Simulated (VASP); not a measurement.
# Ge (Fd-3m) in VASP: notebook

The runs below take Ge through single point, with PBEsol.

Program: VASP 6.6.1. These are calculated values, not measurements. Logs are shortened: lines on timing, memory, paths and dates and some standing lists are left out, and cuts for length are marked.

## 1. The cell of the first run

The structure is cubic, space group Fd-3m (No. 227). Conventional cell: a = 5.676 Å, b = 5.676 Å, c = 5.676 Å, α = 90.00°, β = 90.00°, γ = 90.00°. Ge (site symmetry -43m) has 4 Ge at 2.46 Å within 3.2 Å.

## 2. Single point, PBEsol

The input, POSCAR:

```
Ge
1.0
    0.0000000000      2.8378824617      2.8378824617
    2.8378824617      0.0000000000      2.8378824617
    2.8378824617      2.8378824617      0.0000000000
Ge
2
Direct
    0.0000000000      0.0000000000      0.0000000000
    0.2500000000      0.2500000000      0.2500000000
```

The input, INCAR.step1:

```
PREC = Accurate ; ENCUT = 410
EDIFF = 1E-6 ; ISMEAR = 0
SIGMA = 0.1 ; LREAL = F
LASPH = T ; NELM = 120
ALGO = Normal ; ISIF = 2
LWAVE = F ; LCHARG = T
GGA = PS ; NBANDS = 21
GGA_COMPAT = F ; NEDOS = 2001
LORBIT = 11
```

The input, KPOINTS.step1:

```
regular mesh
0
Gamma
  12 12 12
```

The input, INCAR.step2:

```
PREC = Accurate ; ENCUT = 410
EDIFF = 1E-6 ; ISMEAR = -5
SIGMA = 0.1 ; LREAL = F
LASPH = T ; NELM = 120
ALGO = Normal ; ISIF = 2
LWAVE = F ; LCHARG = F
GGA = PS ; LORBIT = 11
NEDOS = 2001 ; ICHARG = 11
GGA_COMPAT = F
```

The input, KPOINTS.step2:

```
regular mesh
0
Gamma
  18 18 18
```

Potentials or basis: VASP PAW PBE potentials, release 64 (Ge_d).

Run with:

```bash
$ cat potpaw_PBE.64/Ge_d/POTCAR > POTCAR
$ cp INCAR.step1 INCAR
$ cp KPOINTS.step1 KPOINTS
$ mpirun -np 1 vasp_std > vasp.out
$ cp INCAR.step2 INCAR
$ cp KPOINTS.step2 KPOINTS
$ mpirun -np 1 vasp_std > vasp.out
```

OUTCAR:

```text
PREC = Accurate
   ENCUT = 410
   EDIFF = 1E-6
   ISMEAR = -5
   LREAL = F
   LASPH = T
   NELM = 120
   ISIF = 2
   GGA = PS
   LORBIT = 11
   ICHARG = 11

 ion  position               nearest neighbor table
   1  0.000  0.000  0.000-   2 2.46   2 2.46   2 2.46   2 2.46
   2  0.250  0.250  0.250-   1 2.46   1 2.46   1 2.46   1 2.46

  LATTYP: Found a face centered cubic cell.
 ALAT       =     5.6757649234

  Lattice vectors:

 A1 = (   0.0000000000,   2.8378824617,   2.8378824617)
 A2 = (   2.8378824617,   0.0000000000,   2.8378824617)
 A3 = (   2.8378824617,   2.8378824617,   0.0000000000)

Analysis of symmetry for initial positions (statically):
=====================================================================
 Subroutine PRICEL returns:
 Original cell was already a primitive cell.

 Routine SETGRP: Setting up the symmetry group for a
 face centered cubic supercell.

 Subroutine GETGRP returns: Found 48 space group operations
 (whereof 24 operations were pure point group operations)
 out of a pool of 48 trial point group operations.

The static configuration has the point symmetry T_d .
 The point group associated with its full space group is O_h .

Analysis of symmetry for dynamics (positions and initial velocities):
=====================================================================
 Subroutine PRICEL returns:
 Original cell was already a primitive cell.

 Routine SETGRP: Setting up the symmetry group for a
 face centered cubic supercell.

 Subroutine GETGRP returns: Found 48 space group operations
 (whereof 24 operations were pure point group operations)
 out of a pool of 48 trial point group operations.

The dynamic configuration has the point symmetry T_d .
 The point group associated with its full space group is O_h .

 Subroutine INISYM returns: Found 48 space group operations
 (whereof 24 operations are pure point group operations),
 and found     1 'primitive' translations

----------------------------------------------------------------------------------------

                                     Primitive cell

  volume of cell :      45.7102

  direct lattice vectors                    reciprocal lattice vectors
     0.000000000  2.837882462  2.837882462    -0.176187706  0.176187706  0.176187706
     2.837882462  0.000000000  2.837882462     0.176187706 -0.176187706  0.176187706
     2.837882462  2.837882462  0.000000000     0.176187706  0.176187706 -0.176187706

  length of vectors
     4.013371866  4.013371866  4.013371866     0.305166058  0.305166058  0.305166058

  position of ions in fractional coordinates (direct lattice)
     0.000000000  0.000000000  0.000000000
     0.250000000  0.250000000  0.250000000

  ion indices of the primitive-cell ions
   primitive index   ion index
                 1           1
                 2           2

----------------------------------------------------------------------------------------

 KPOINTS: regular mesh

Automatic generation of k-mesh.
 Grid dimensions read from file:
 generate k-points for:   18   18   18

 Generating k-lattice:

  Cartesian coordinates                     Fractional coordinates (reciprocal lattice)
    -0.009788206  0.009788206  0.009788206     0.055555556  0.000000000  0.000000000
     0.009788206 -0.009788206  0.009788206     0.000000000  0.055555556  0.000000000
     0.009788206  0.009788206 -0.009788206     0.000000000  0.000000000  0.055555556

  Length of vectors
     0.016953670  0.016953670  0.016953670

  Shift w.r.t. Gamma in fractional coordinates (k-lattice)
     0.000000000  0.000000000  0.000000000

 TETIRR: Found    806 inequivalent tetrahedra from    34992

 Subroutine IBZKPT returns following result:
 ===========================================

 Found    195 irreducible k-points:

 Following reciprocal coordinates:
            Coordinates               Weight
  0.000000  0.000000  0.000000      1.000000
  0.055556  0.000000  0.000000      8.000000
  0.111111  0.000000  0.000000      8.000000
  0.166667  0.000000  0.000000      8.000000
  0.222222  0.000000  0.000000      8.000000
  0.277778  0.000000  0.000000      8.000000
[... 16 lines left out ...]
 -0.277778  0.055556  0.000000     24.000000
 -0.222222  0.055556  0.000000     24.000000
 [... further k-points ...]
   k-points           NKPTS =    195   k-points in BZ     NKDIM =    195   number of bands    NBANDS=     18
   number of dos      NEDOS =   2001   number of ions     NIONS =      2
   total plane-waves  NPLWV =  21952
   dimension x,y,z NGX =    28 NGY =   28 NGZ =   28
   dimension x,y,z NGXF=    56 NGYF=   56 NGZF=   56
   ions per type =               2
   NGX,Y,Z   is equivalent  to a cutoff of  11.60, 11.60, 11.60 a.u.
   NGXF,Y,Z  is equivalent  to a cutoff of  23.20, 23.20, 23.20 a.u.
 SYSTEM =  unknown system
   PREC   = accura    normal or accurate (medium, high low for compatibility)
   ISTART =      0    job   : 0-new  1-cont  2-samecut
   ICHARG =     11    charge: 1-file 2-atom 10-const
   ISPIN  =      1    spin polarized calculation?
   LNONCOLLINEAR =      F non collinear calculations
   LSORBIT =      F    spin-orbit coupling
   LASPH  =      T    aspherical Exc in radial PAW
   ENCUT  =  410.0 eV  30.13 Ry    5.49 a.u.   6.63  6.63  6.63*2*pi/ulx,y,z
   NELM   =    120;   NELMIN=  2; NELMDL=  0     # of ELM steps
   EDIFF  = 0.1E-05   stopping-criterion for ELM
   LREAL  =      F    real-space projection
   EDIFFG = 0.1E-04   stopping-criterion for IOM
   NSW    =      0    number of steps for IOM
   IBRION =     -1    ionic relax: 0-MD 1-quasi-New 2-CG
   NFREE  =      0    steps in history (QN), initial steepest desc. (CG)
   ISIF   =      2    stress and relaxation
   ISYM   =      2    0-nonsym 1-usesym 2-fastsym
   POTIM  = 0.5000    time-step for ionic-motion
   TEBEG  =    0.0;   TEEND  =   0.0 temperature during run
   PSTRESS=    0.0 pullay stress
   NELECT =      28.0000    total number of electrons
   NUPDOWN=      -1.0000    fix difference up-down
   EMIN   =  10.00;   EMAX   =-10.00  energy-range for DOS
   EFERMI =   0.00;   METHOD = LEGACY
   ISMEAR =    -5;   SIGMA  =   0.10  broadening in eV -4-tet -1-fermi 0-gaus
   EFERMI_NEDOS =   21; number of points for ismear=-14 and -15
   IALGO  =     38    algorithm
   IMIX   =      4    mixing-type and parameters
     AMIX     =   0.40;   BMIX     =  1.00
     AMIX_MAG =   1.60;   BMIX_MAG =  1.00
  volume/ion in A,a.u.               =      22.86       154.23
  Fermi-wavevector in a.u.,A,eV,Ry     =   1.390347  2.627374 26.300931  1.933064
  Thomas-Fermi vector in A             =   2.514290
   LORBIT       =     11    0 simple, 1 ext, 2 COOP (PROOUT), +10 PAW based schemes
   GGA     = PS    functional components
   LHFCALC =     F    Hartree Fock is set to
   AEXX    =    0.0000 exact exchange contribution
   IVDW    =     0    specifies the selected vdW correction
   LEPSILON=     F    determine dielectric tensor
   LRPA    =     F    only Hartree local field effects (RPA)
 non-spin polarized calculation
 Fermi weights with tetrahedron method with Bloechl corrections
  energy-cutoff  :      410.00
  volume of cell :       45.71
 maximum number of plane-waves:       889

 number of electron      27.9999975 magnetization

 Free energy of the ion-electron system (eV)
  ---------------------------------------------------
  ext. energy  EPLUGINS =         0.00000000
  ---------------------------------------------------
  free energy    TOTEN  =        -9.87962397 eV

  energy without entropy =       -9.87962397  energy(sigma->0) =       -9.87962397

 E-fermi :   4.7633     XC(G=0): -10.0839

 val. band max:        4.7621085998   @ k =   0.0000   0.0000   0.0000
 cond. band min:       4.7621100166   @ k =   0.0000   0.0000   0.0000
 fundamental gap:      0.0000014168
 Fermi energy:         4.7633113414

 k-point     1 :       0.0000    0.0000    0.0000
  band No.  band energies     occupation
      1     -19.9773      2.00000
      2     -19.9773      2.00000
      3     -19.9773      2.00000
      4     -19.9413      2.00000
      5     -19.9413      2.00000
      6     -19.7353      2.00000
[... 10 lines left out ...]
     17       7.3011      0.00000
     18       7.3011      0.00000

 k-point     2 :       0.0556    0.0000    0.0000
  band No.  band energies     occupation
      1     -19.9796      2.00000
      2     -19.9796      2.00000
      3     -19.9770      2.00000
      4     -19.9386      2.00000
      5     -19.9386      2.00000
      6     -19.7386      2.00000
[... 10 lines left out ...]
     17       7.4049      0.00000
     18       7.4495      0.00000

 k-point     3 :       0.1111    0.0000    0.0000
  band No.  band energies     occupation
      1     -19.9841      2.00000
      2     -19.9841      2.00000
      3     -19.9756      2.00000
      4     -19.9321      2.00000
      5     -19.9321      2.00000
      6     -19.7450      2.00000
[... 10 lines left out ...]
     17       7.6669      0.00000
     18       7.9962      0.00000

 k-point     4 :       0.1667    0.0000    0.0000
  band No.  band energies     occupation
      1     -19.9892      2.00000
      2     -19.9892      2.00000
      3     -19.9731      2.00000
      4     -19.9244      2.00000
      5     -19.9244      2.00000
      6     -19.7516      2.00000
[... 10 lines left out ...]
     17       7.9866      0.00000
     18       8.8398      0.00000

 k-point     5 :       0.2222    0.0000    0.0000
  band No.  band energies     occupation
      1     -19.9935      2.00000
      2     -19.9935      2.00000
      3     -19.9703      2.00000
      4     -19.9167      2.00000
      5     -19.9167      2.00000
      6     -19.7574      2.00000
[... 10 lines left out ...]
     17       8.2674      0.00000
     18       9.7925      0.00000

 k-point     6 :       0.2778    0.0000    0.0000
  band No.  band energies     occupation
      1     -19.9967      2.00000
      2     -19.9967      2.00000
      3     -19.9674      2.00000
      4     -19.9103      2.00000
      5     -19.9103      2.00000
      6     -19.7620      2.00000
[... 10 lines left out ...]
     17       8.4447      0.00000
     18      10.7815      0.00000

 k-point     7 :       0.3333    0.0000    0.0000
  band No.  band energies     occupation
      1     -19.9990      2.00000
      2     -19.9990      2.00000
      3     -19.9645      2.00000
      4     -19.9053      2.00000
      5     -19.9053      2.00000
      6     -19.7652      2.00000
[... 10 lines left out ...]
     17       8.5122      0.00000
     18      11.6744      0.00000

 k-point     8 :       0.3889    0.0000    0.0000
  band No.  band energies     occupation
      1     -20.0005      2.00000
      2     -20.0005      2.00000
      3     -19.9623      2.00000
      4     -19.9023      2.00000
      5     -19.9023      2.00000
      6     -19.7672      2.00000
[... 10 lines left out ...]
     17       8.5112      0.00000
     18      11.8550      0.00000
[... 229 lines left out ...]
     17       8.6317      0.00000
     18      11.9060      0.00000

 k-point    20 :      -0.4444    0.0556    0.0000
  band No.  band energies     occupation
      1     -20.0040      2.00000
      2     -20.0025      2.00000
      3     -19.9563      2.00000
      4     -19.8998      2.00000
      5     -19.8971      2.00000
      6     -19.7718      2.00000
[... 10 lines left out ...]
     17       8.5707      0.00000
     18      11.9236      0.00000

 k-point    21 :      -0.3889    0.0556    0.0000
  band No.  band energies     occupation
      1     -20.0027      2.00000
      2     -20.0026      2.00000
      3     -19.9580      2.00000
      4     -19.9026      2.00000
      5     -19.8971      2.00000
      6     -19.7731      2.00000
[... 10 lines left out ...]
     17       8.5261      0.00000
     18      11.9310      0.00000

 k-point    22 :      -0.3333    0.0556    0.0000
  band No.  band energies     occupation
      1     -20.0019      2.00000
      2     -20.0003      2.00000
      3     -19.9608      2.00000
      4     -19.9062      2.00000
      5     -19.8988      2.00000
      6     -19.7729      2.00000
[... 10 lines left out ...]
     17       8.6026      0.00000
     18      11.6599      0.00000

 k-point    23 :      -0.2778    0.0556    0.0000
  band No.  band energies     occupation
      1     -20.0005      2.00000
      2     -19.9974      2.00000
      3     -19.9644      2.00000
      4     -19.9109      2.00000
      5     -19.9027      2.00000
      6     -19.7709      2.00000
[... 10 lines left out ...]
     17       8.6142      0.00000
     18      10.9144      0.00000

 k-point    24 :      -0.2222    0.0556    0.0000
  band No.  band energies     occupation
      1     -19.9977      2.00000
      2     -19.9936      2.00000
      3     -19.9684      2.00000
      4     -19.9167      2.00000
      5     -19.9088      2.00000
      6     -19.7668      2.00000
[... 10 lines left out ...]
     17       8.4801      0.00000
     18      10.0921      0.00000

 [... further k-points ...]
[... 5 lines left out ...]
  --------------------------------------------------------------------------------------
  -------------------------------------------------------------------------------------
  Total       -0.1061323     -0.1061323     -0.1061323      0.0000000      0.0000000      0.0000000
  in kB       -3.7200181     -3.7200181     -3.7200181      0.0000000      0.0000000      0.0000000
  external PRESSURE =      -3.7200181 kB  Pullay stress =       0.0000000 kB

 VOLUME and BASIS-vectors are now :
 -----------------------------------------------------------------------------
  energy-cutoff  :      410.00
  volume of cell :       45.71
      direct lattice vectors                 reciprocal lattice vectors
     0.000000000  2.837882462  2.837882462    -0.176187706  0.176187706  0.176187706
     2.837882462  0.000000000  2.837882462     0.176187706 -0.176187706  0.176187706
     2.837882462  2.837882462  0.000000000     0.176187706  0.176187706 -0.176187706

 POSITION                                       TOTAL-FORCE (eV/Angst)
 -----------------------------------------------------------------------------------
      0.00000      0.00000      0.00000         0.000000      0.000000      0.000000
      1.41894      1.41894      1.41894        -0.000000     -0.000000     -0.000000
 -----------------------------------------------------------------------------------
    total drift:                                0.000000      0.000000      0.000000

  FREE ENERGIE OF THE ION-ELECTRON SYSTEM (eV)
  ---------------------------------------------------
  free  energy   TOTEN  =        -9.8796239716 eV

  energy  without entropy=       -9.8796239716  energy(sigma->0) =       -9.87962397

 total charge

# of ion       s       p       d       tot
------------------------------------------
    1        1.130   1.249  10.023  12.401
    2        1.130   1.249  10.023  12.401
--------------------------------------------------
tot          2.260   2.497  20.045  24.803
```

Run time: 2.9 min. Hardware: 1 thread of Intel Xeon 8259CL, shared host; peak memory 0.21 GiB.

Results:

```
Valence electrons inside the program's atomic spheres : Ge 12.40
```

Caveat: the PAW data sets were made with another functional, which shifts forces and pressure a little.

(Continued in part 2 of 2.)
